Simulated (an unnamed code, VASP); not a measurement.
AlN in VASP and in the unnamed code

Contents of INCAR:

```
ALGO = Normal
EDIFF = 1E-6
ENCUT = 520
GGA = CA
ISIF = 2
ISMEAR = 0
LASPH = True
LCHARG = False
LREAL = False
LWAVE = False
NBANDS = 26
NELM = 100
PREC = Accurate
SIGMA = 0.05
```

The input KPOINTS:

```
k-points
0
Gamma
  8 6 4
```

POSCAR

```
AlN
1.0
   -1.6378403119      2.8368226349      0.0000000000
    0.0000000000      0.0000000000      4.1006264518
    4.9135209358      2.8368226349      0.0000000000
Al N
4 4
Direct
    0.4395052592      0.7500000000      0.0960287820
    1.0000000000      0.7500000000      0.6666666667
    0.0000000000      0.2500000000      0.3333333333
    0.5000000000      0.2500000000      0.8333333333
    0.5000000000      0.2500000000      0.1666666667
    1.0000000000      0.2500000000      0.6666666667
    0.0000000000      0.7500000000      0.3333333333
    0.5000000000      0.7500000000      0.8333333333
```

Input for the unnamed code:

```yaml
crystal:
  lattice:
    - [-1.6378403119, 2.8368226349, 0.0]
    - [0.0, 0.0, 4.1006264518]
    - [4.9135209358, 2.8368226349, 0.0]
  atoms:
    - { symbol: Al, position: [0.4395052592, 0.75, 0.096028782] }
    - { symbol: Al, position: [1.0, 0.75, 0.6666666667] }
    - { symbol: Al, position: [0.0, 0.25, 0.3333333333] }
    - { symbol: Al, position: [0.5, 0.25, 0.8333333333] }
    - { symbol: "N", position: [0.5, 0.25, 0.1666666667] }
    - { symbol: "N", position: [1.0, 0.25, 0.6666666667] }
    - { symbol: "N", position: [0.0, 0.75, 0.3333333333] }
    - { symbol: "N", position: [0.5, 0.75, 0.8333333333] }
basis:
  ecutwfc: 420
kpoints:
  mp_grid: { grid: [8, 6, 4] }
hamiltonian:
  xc: lda
  pseudopotentials: { kind: paw, paw: { folder: soft_1 } }
scf:
  occupations: { method: gaussian, width: 0.05 }
output:
  forces: true
  stress: true
  eigenvalues: true
```

Alike in both runs: task single point; functional LDA; k mesh 8 × 6 × 4; occupations gaussian, width 0.05 eV; no spin polarisation.

```csv
,VASP,unnamed code
version,VASP 6.6.1,unnamed code
potentials or method,"VASP PAW LDA potentials, release 64 (Al, N), cutoff 520 eV","scalar-relativistic, plane waves, PAW"
valence electrons in the cell,32,32
```

```tsv
	VASP	unnamed code	unnamed code less VASP
gap on the k mesh at the Fermi level (eV)	2.64	2.64	-0.004
least direct gap on the mesh (eV)	2.64	2.64	-0.004
pressure (GPa)	11.9	11.0	-0.87
traceless stress, the component that is largest in VASP (GPa)	19.41	18.84	-0.569
rms of the force components (eV/Å)	4.451	4.386	-0.0649
```

LDA's correlation is that of Perdew and Zunger in VASP and of Perdew and Wang (1992) in the unnamed code. Atom by atom the forces differ by 0.068 eV/Å (rms over components).

Run times:

|  | VASP | unnamed code |
| --- | --- | --- |
| wall time | not given | 11 s |
| run on | 1 core | 2 threads |
| processor | Intel Xeon 6975P-C (Granite Rapids) | Arm Neoverse N1 |
| launch command | `mpirun -np 1 vasp_std > vasp.out` | `dft run input.yaml --threads 2 --pin off --max-ram 4096MiB --backend cpu --events-out ev --progress --plain --runs-dir out` |

Each time is that of a single run on a host shared with other jobs, which can slow it. A run may also have computed things that aren't shown. The unnamed code was a development build.
